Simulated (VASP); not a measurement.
Here is a VASP 6.6.1 calculation.

Contents of POSCAR:

```
TePtS
1.0
    3.8110006175      0.0000000000      0.0000000000
   -1.9055003088      3.3004233486      0.0000000000
    0.0000000000      0.0000000000     30.1057745008
Pt S Te
1 1 1
Direct
    0.0000000000      0.0000000000      0.3016933194
    0.3333333333      0.6666666667      0.3411207091
    0.6666666667      0.3333333333      0.2540238854
```

INCAR.step1

```
SYSTEM = TePtS
PREC = Accurate ; ENCUT = 550
ISMEAR = -1 ; SIGMA = 0.02
LREAL = .FALSE. ; LASPH = .TRUE.
NELM = 120 ; LDIPOL = .TRUE.
IDIPOL = 3 ; DIPOL = 0.5 0.5 0.299
GGA = PE ; ALGO = Normal
EDIFF = 1E-5 ; LWAVE = .TRUE.
LCHARG = .FALSE. ; GGA_COMPAT = .FALSE.
IBRION = 2 ; ISIF = 3
EDIFFG = -0.005 ; NELMIN = 4
NSW = 100 ; NELMDL = -8
LATTICE_CONSTRAINTS = .TRUE. .TRUE. .FALSE.
```

The input INCAR.step2:

```
SYSTEM = TePtS
PREC = Accurate ; ENCUT = 550
EDIFF = 1E-7 ; ISMEAR = -1
SIGMA = 0.02 ; LREAL = .FALSE.
LASPH = .TRUE. ; NELM = 120
ALGO = Normal ; ISIF = 3
LWAVE = .FALSE. ; LCHARG = .FALSE.
LDIPOL = .TRUE. ; IDIPOL = 3
DIPOL = 0.5 0.5 0.299 ; METAGGA = R2SCAN
LMIXTAU = .TRUE. ; IBRION = 2
NSW = 80 ; EDIFFG = -0.005
ISTART = 1 ; GGA_COMPAT = .FALSE.
NELMIN = 4 ; LATTICE_CONSTRAINTS = .TRUE. .TRUE. .FALSE.
```

File KPOINTS:

```
regular mesh
0
G
  12 12 1
  0 0 0
```

Potentials or basis: VASP PAW PBE potentials, release 64 (Pt, S, Te).

Launch:

```sh
$ cat potpaw_PBE.64/Pt/POTCAR potpaw_PBE.64/S/POTCAR potpaw_PBE.64/Te/POTCAR > POTCAR
$ cp INCAR.step1 INCAR
$ mpirun -np 1 vasp_std > vasp.out
$ cp INCAR.step2 INCAR
$ mpirun -np 1 vasp_std > vasp.out
```

(1) Estimate the space group after relaxing (to 0.1 Å).

(2) Estimate the band gap on the k mesh.

(3) What does it give for the relaxed cell?

## Answers

(1) P3m1 (No. 156).

(2) 1.09 eV (least direct gap 1.57 eV).

(3) a = 3.772 Å, b = 3.772 Å, c = 30.106 Å, α = 90.00°, β = 90.00°, γ = 120.00°.

Caveat: the relaxation moved the vacuum too, so the length across it says nothing of the material; spin-orbit coupling is left out, which moves the levels of the heavy elements.

The r2SCAN cell relaxation behind this (3 atoms in its input) took 97 min (wall time) on one MPI rank of Intel Xeon 6975P-C (Granite Rapids). The host was shared with other jobs, which can slow a run.
